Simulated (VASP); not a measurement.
# Cu (Fm-3m) in VASP: single point with PBEsol

Aim: the single point of Cu with PBEsol.

Everything below comes from runs of VASP 6.6.1. Logs are shortened: lines on timing, memory, paths and dates and some standing lists are left out, and cuts for length are marked.

**1. The cell of the first run**

The structure is cubic, space group Fm-3m (No. 225). Conventional cell: a = 3.564 Å, b = 3.564 Å, c = 3.564 Å, α = 90.00°, β = 90.00°, γ = 90.00°. Cu (site symmetry m-3m) has 12 Cu at 2.52 Å within 3.3 Å.

**2. Single point, PBEsol (11.32 Å³/atom)**

The input, INCAR:

```
  ALGO = Normal
  EDIFF = 1E-6
  ENCUT = 600
  GGA = PS
  GGA_COMPAT = False
  ISIF = 2
  ISMEAR = -1
  LASPH = True
  LCHARG = True
  LELF = True
  LREAL = False
  LVHAR = True
  LWAVE = False
  NBANDS = 12
  NELM = 120
  PREC = Accurate
  SIGMA = 0.1
```

The input, KPOINTS:

```
k-points
0
Gamma
  18 18 18
```

The input, POSCAR:

```
Cu
1.0
    0.0000000000      1.7819054832      1.7819054832
    1.7819054832      0.0000000000      1.7819054832
    1.7819054832      1.7819054832      0.0000000000
Cu
1
Direct
    0.0000000000      0.0000000000      0.0000000000
```

Potentials or basis: VASP PAW PBE potentials, release 64 (Cu).

Started as:

```console
$ cat potpaw_PBE.64/Cu/POTCAR > POTCAR
$ mpirun -np 1 vasp_std > vasp.out
```

OUTCAR:

```text
EDIFF = 1E-6
   ENCUT = 600
   GGA = PS
   ISIF = 2
   ISMEAR = -1
   LASPH = True
   LREAL = False
   NELM = 120
   PREC = Accurate

 ion  position               nearest neighbor table
   1  0.000  0.000  0.000-

  LATTYP: Found a face centered cubic cell.
 ALAT       =     3.5638109664

  Lattice vectors:

 A1 = (   0.0000000000,   1.7819054832,   1.7819054832)
 A2 = (   1.7819054832,   0.0000000000,   1.7819054832)
 A3 = (   1.7819054832,   1.7819054832,   0.0000000000)

Analysis of symmetry for initial positions (statically):
=====================================================================
 Subroutine PRICEL returns:
 Original cell was already a primitive cell.

 Routine SETGRP: Setting up the symmetry group for a
 face centered cubic supercell.

 Subroutine GETGRP returns: Found 48 space group operations
 (whereof 48 operations were pure point group operations)
 out of a pool of 48 trial point group operations.

The static configuration has the point symmetry O_h .

Analysis of symmetry for dynamics (positions and initial velocities):
=====================================================================
 Subroutine PRICEL returns:
 Original cell was already a primitive cell.

 Routine SETGRP: Setting up the symmetry group for a
 face centered cubic supercell.

 Subroutine GETGRP returns: Found 48 space group operations
 (whereof 48 operations were pure point group operations)
 out of a pool of 48 trial point group operations.

The dynamic configuration has the point symmetry O_h .

 Subroutine INISYM returns: Found 48 space group operations
 (whereof 48 operations are pure point group operations),
 and found     1 'primitive' translations

----------------------------------------------------------------------------------------

                                     Primitive cell

  volume of cell :      11.3158

  direct lattice vectors                    reciprocal lattice vectors
     0.000000000  1.781905483  1.781905483    -0.280598497  0.280598497  0.280598497
     1.781905483  0.000000000  1.781905483     0.280598497 -0.280598497  0.280598497
     1.781905483  1.781905483  0.000000000     0.280598497  0.280598497 -0.280598497

  length of vectors
     2.519994901  2.519994901  2.519994901     0.486010853  0.486010853  0.486010853

  position of ions in fractional coordinates (direct lattice)
     0.000000000  0.000000000  0.000000000

  ion indices of the primitive-cell ions
   primitive index   ion index
                 1           1

----------------------------------------------------------------------------------------

 KPOINTS: k-points

Automatic generation of k-mesh.
 Grid dimensions read from file:
 generate k-points for:   18   18   18

 Generating k-lattice:

  Cartesian coordinates                     Fractional coordinates (reciprocal lattice)
    -0.015588805  0.015588805  0.015588805     0.055555556  0.000000000  0.000000000
     0.015588805 -0.015588805  0.015588805     0.000000000  0.055555556  0.000000000
     0.015588805  0.015588805 -0.015588805     0.000000000  0.000000000  0.055555556

  Length of vectors
     0.027000603  0.027000603  0.027000603

  Shift w.r.t. Gamma in fractional coordinates (k-lattice)
     0.000000000  0.000000000  0.000000000

 Subroutine IBZKPT returns following result:
 ===========================================

 Found    195 irreducible k-points:

 Following reciprocal coordinates:
            Coordinates               Weight
  0.000000  0.000000  0.000000      1.000000
  0.055556  0.000000  0.000000      8.000000
  0.111111  0.000000  0.000000      8.000000
  0.166667  0.000000  0.000000      8.000000
  0.222222  0.000000  0.000000      8.000000
  0.277778  0.000000  0.000000      8.000000
[... 16 lines left out ...]
 -0.277778  0.055556  0.000000     24.000000
 -0.222222  0.055556  0.000000     24.000000
 [... further k-points ...]
   k-points           NKPTS =    195   k-points in BZ     NKDIM =    195   number of bands    NBANDS=     12
   number of dos      NEDOS =    301   number of ions     NIONS =      1
   total plane-waves  NPLWV =   8000
   dimension x,y,z NGX =    20 NGY =   20 NGZ =   20
   dimension x,y,z NGXF=    40 NGYF=   40 NGZF=   40
   ions per type =               1
   NGX,Y,Z   is equivalent  to a cutoff of  13.19, 13.19, 13.19 a.u.
   NGXF,Y,Z  is equivalent  to a cutoff of  26.39, 26.39, 26.39 a.u.
 SYSTEM =  unknown system
   PREC   = accura    normal or accurate (medium, high low for compatibility)
   ISTART =      0    job   : 0-new  1-cont  2-samecut
   ICHARG =      2    charge: 1-file 2-atom 10-const
   ISPIN  =      1    spin polarized calculation?
   LNONCOLLINEAR =      F non collinear calculations
   LSORBIT =      F    spin-orbit coupling
   LASPH  =      T    aspherical Exc in radial PAW
   ENCUT  =  600.0 eV  44.10 Ry    6.64 a.u.   5.03  5.03  5.03*2*pi/ulx,y,z
   NELM   =    120;   NELMIN=  2; NELMDL= -5     # of ELM steps
   EDIFF  = 0.1E-05   stopping-criterion for ELM
   LREAL  =      F    real-space projection
   EDIFFG = 0.1E-04   stopping-criterion for IOM
   NSW    =      0    number of steps for IOM
   IBRION =     -1    ionic relax: 0-MD 1-quasi-New 2-CG
   NFREE  =      0    steps in history (QN), initial steepest desc. (CG)
   ISIF   =      2    stress and relaxation
   ISYM   =      2    0-nonsym 1-usesym 2-fastsym
   POTIM  = 0.5000    time-step for ionic-motion
   TEBEG  =    0.0;   TEEND  =   0.0 temperature during run
   PSTRESS=    0.0 pullay stress
   NELECT =      11.0000    total number of electrons
   NUPDOWN=      -1.0000    fix difference up-down
   EMIN   =  10.00;   EMAX   =-10.00  energy-range for DOS
   EFERMI =   0.00;   METHOD = LEGACY
   ISMEAR =    -1;   SIGMA  =   0.10  broadening in eV -4-tet -1-fermi 0-gaus
   EFERMI_NEDOS =   21; number of points for ismear=-14 and -15
   IALGO  =     38    algorithm
   IMIX   =      4    mixing-type and parameters
     AMIX     =   0.40;   BMIX     =  1.00
     AMIX_MAG =   1.60;   BMIX_MAG =  1.00
  volume/ion in A,a.u.               =      11.32        76.36
  Fermi-wavevector in a.u.,A,eV,Ry     =   1.621727  3.064620 35.783299  2.629998
  Thomas-Fermi vector in A             =   2.715456
   LORBIT       =      0    0 simple, 1 ext, 2 COOP (PROOUT), +10 PAW based schemes
   GGA     = PS    functional components
   LHFCALC =     F    Hartree Fock is set to
   AEXX    =    0.0000 exact exchange contribution
   IVDW    =     0    specifies the selected vdW correction
   LEPSILON=     F    determine dielectric tensor
   LRPA    =     F    only Hartree local field effects (RPA)
 non-spin polarized calculation
  energy-cutoff  :      600.00
  volume of cell :       11.32
 maximum number of plane-waves:       388
   NGX =  9   NGY =  9   NGZ =  9

 number of electron      11.0000013 magnetization

 Free energy of the ion-electron system (eV)
  ---------------------------------------------------
  ext. energy  EPLUGINS =         0.00000000
  ---------------------------------------------------
  free energy    TOTEN  =        -4.31361420 eV

  energy without entropy =       -4.30355070  energy(sigma->0) =       -4.30858245

 E-fermi :   7.9243     XC(G=0): -13.1595

 val. band max:        7.8891391554   @ k =   0.5000   0.1111   0.0000
 cond. band min:       7.9273913313   @ k =  -0.4444   0.1111   0.0556
 fundamental gap:      0.0382521759
 Fermi energy:         7.9242533266

 k-point     1 :       0.0000    0.0000    0.0000
  band No.  band energies     occupation
      1      -1.7799      2.00000
      2       4.7794      2.00000
      3       4.7794      2.00000
      4       4.7794      2.00000
      5       5.6684      2.00000
      6       5.6684      2.00000
      7      30.8652      0.00000
      8      33.8143      0.00000
      9      33.8143      0.00000
     10      33.8143      0.00000
     11      36.3325      0.00000
     12      36.3325      0.00000

 k-point     2 :       0.0556    0.0000    0.0000
  band No.  band energies     occupation
      1      -1.6638      2.00000
      2       4.7534      2.00000
      3       4.8023      2.00000
      4       4.8023      2.00000
      5       5.6592      2.00000
      6       5.6592      2.00000
      7      30.2703      0.00000
      8      32.3652      0.00000
      9      33.4435      0.00000
     10      33.4435      0.00000
     11      36.8621      0.00000
     12      36.8621      0.00000

 k-point     3 :       0.1111    0.0000    0.0000
  band No.  band energies     occupation
      1      -1.3197      2.00000
      2       4.6827      2.00000
      3       4.8618      2.00000
      4       4.8618      2.00000
      5       5.6401      2.00000
      6       5.6401      2.00000
      7      27.9037      0.00000
      8      31.6633      0.00000
      9      32.7669      0.00000
     10      32.7669      0.00000
     11      37.9511      0.00000
     12      37.9512      0.00000
[... 286 lines left out ...]
 k-point    23 :      -0.2778    0.0556    0.0000
  band No.  band energies     occupation
      1       1.2197      2.00000
      2       4.5099      2.00000
      3       4.8943      2.00000
      4       4.9422      2.00000
      5       5.7655      2.00000
      6       6.0501      2.00000
      7      18.5668      0.00000
      8      28.0722      0.00000
      9      31.3937      0.00000
     10      32.8186      0.00000
     11      34.6850      0.00000
     12      36.3535      0.00000

 k-point    24 :      -0.2222    0.0556    0.0000
  band No.  band energies     occupation
      1       0.3529      2.00000
      2       4.4614      2.00000
      3       4.9477      2.00000
      4       4.9893      2.00000
      5       5.6140      2.00000
      6       5.8753      2.00000
      7      21.2593      0.00000
      8      28.3788      0.00000
      9      32.0656      0.00000
     10      33.3488      0.00000
     11      35.8997      0.00000
     12      36.5103      0.00000

 [... further k-points ...]

------------------------ aborting loop because EDIFF is reached ----------------------------------------

  FORCE on cell =-STRESS in cart. coord.  units (eV):
  Direction    XX          YY          ZZ          XY          YZ          ZX
  --------------------------------------------------------------------------------------
  -------------------------------------------------------------------------------------
  Total        0.0580142      0.0580142      0.0580142     -0.0000000     -0.0000000      0.0000000
  in kB        8.2141205      8.2141205      8.2141205     -0.0000000     -0.0000000      0.0000000
  external PRESSURE =       8.2141205 kB  Pullay stress =       0.0000000 kB

 VOLUME and BASIS-vectors are now :
 -----------------------------------------------------------------------------
  energy-cutoff  :      600.00
  volume of cell :       11.32
      direct lattice vectors                 reciprocal lattice vectors
     0.000000000  1.781905483  1.781905483    -0.280598497  0.280598497  0.280598497
     1.781905483  0.000000000  1.781905483     0.280598497 -0.280598497  0.280598497
     1.781905483  1.781905483  0.000000000     0.280598497  0.280598497 -0.280598497

 POSITION                                       TOTAL-FORCE (eV/Angst)
 -----------------------------------------------------------------------------------
      0.00000      0.00000      0.00000        -0.000000     -0.000000     -0.000000
 -----------------------------------------------------------------------------------
    total drift:                                0.000000      0.000000      0.000000

  FREE ENERGIE OF THE ION-ELECTRON SYSTEM (eV)
  ---------------------------------------------------
  free  energy   TOTEN  =        -4.3136141986 eV

  energy  without entropy=       -4.3035507023  energy(sigma->0) =       -4.30858245
```

It took 25 s on 1 thread of Intel Xeon 8481C, shared host; peak memory 0.15 GiB.

Results:

- Free energy: -4.3136 eV
- Pressure: 0.8 GPa
- Band gap on the k mesh: zero (an odd number of electrons rules out a gap without spin polarisation)

Caveat: the PAW data sets were made with another functional, which shifts forces and pressure a little.

The gap in the log of VASP goes by the Fermi energy; the results here count the filled bands.